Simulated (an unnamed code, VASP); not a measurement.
Ir: VASP beside the unnamed code

Contents of INCAR:

```
PREC = Accurate ; ENCUT = 520
EDIFF = 1E-7 ; ISMEAR = 0
SIGMA = 0.15 ; LREAL = F
LASPH = T ; NELM = 100
ALGO = Fast ; ISIF = 2
LWAVE = F ; LCHARG = T
GGA = PS ; LELF = T
LVHAR = T ; NBANDS = 46
```

Contents of KPOINTS:

```
regular mesh
0
Gamma
  12 12 12
```

Contents of POSCAR:

```
Ir
1.0
   -3.8394000000      3.8394000000      0.0000000000
   -3.8394000000      0.0000000000      3.8394000000
    0.0000000000      3.8394000000      3.8394000000
Ir
8
Direct
   -0.0310880931      0.0000000000      0.0000000000
    0.5000000000      0.0000000000      0.0000000000
    0.0000000000      0.5000000000      0.0000000000
    0.0000000000      0.0000000000      0.5000000000
    0.5000000000      0.5000000000      0.0000000000
    0.5000000000      0.0000000000      0.5000000000
    0.0000000000      0.5000000000      0.5000000000
    0.5000000000      0.5000000000      0.5000000000
```

Input for the unnamed code:

```yaml
crystal:
  lattice:
    - [-3.8394, 3.8394, 0.0]
    - [-3.8394, 0.0, 3.8394]
    - [0.0, 3.8394, 3.8394]
  atoms:
    - { symbol: Ir, position: [-0.0310880931, 0.0, 0.0] }
    - { symbol: Ir, position: [0.5, 0.0, 0.0] }
    - { symbol: Ir, position: [0.0, 0.5, 0.0] }
    - { symbol: Ir, position: [0.0, 0.0, 0.5] }
    - { symbol: Ir, position: [0.5, 0.5, 0.0] }
    - { symbol: Ir, position: [0.5, 0.0, 0.5] }
    - { symbol: Ir, position: [0.0, 0.5, 0.5] }
    - { symbol: Ir, position: [0.5, 0.5, 0.5] }
basis:
  ecutwfc: 420
kpoints:
  mp_grid: { grid: [12, 12, 12] }
hamiltonian:
  xc: pbesol
scf:
  occupations: { method: gaussian, width: 0.15 }
output:
  forces: true
  stress: true
  eigenvalues: true
```

Alike in both runs: task single point; functional PBEsol; k mesh 12 × 12 × 12; occupations gaussian, width 0.15 eV; no spin polarisation.

```csv
,VASP,unnamed code
version,VASP 6.6.1,unnamed code
potentials or method,"VASP PAW PBE potentials, release 64 (Ir)","scalar-relativistic, plane waves, PAW"
plane-wave cutoff (eV),520,420
valence electrons in the cell,72,136
```

|  | VASP | unnamed code | unnamed code less VASP |
| --- | --- | --- | --- |
| gap on the k mesh at the Fermi level (eV) | none | none | - |
| pressure (GPa) | -0.3 | -1.2 | -0.94 |
| traceless stress, the component that is largest in VASP (GPa) | -1.24 | -1.23 | +0.007 |
| rms of the force components (eV/Å) | 0.642 | 0.631 | -0.0114 |

VASP's potentials were made for PBE, not for PBEsol. Atom by atom the forces differ by 0.012 eV/Å (rms over components). A gap of «none» marks a metal or a gap that the smearing closes. The functional is the same, so the differences come from potentials, cutoffs and numerics. VASP's potentials hold 72 valence electrons a cell and the unnamed code's 136, so a difference there can come from the potentials and not from the codes.

Neither program's run includes spin-orbit coupling.

Cost of the runs:

|  | VASP | unnamed code |
| --- | --- | --- |
| wall time | not given | 64 s |
| run on | 1 core | 2 threads |
| processor | virtual AMD Turin | AMD EPYC 7R43 (Zen 3) |
| launch command | `mpirun -np 1 vasp_std > vasp.out` | `dft run input.yaml --threads 2 --pin off --max-ram 5120MiB --backend cpu --events-out ev --progress --plain --runs-dir out` |

Each time is that of a single run on a shared host, so it is rough. A run may also have computed things that aren't shown. The unnamed code was a development build. These times show the scale of the cost.
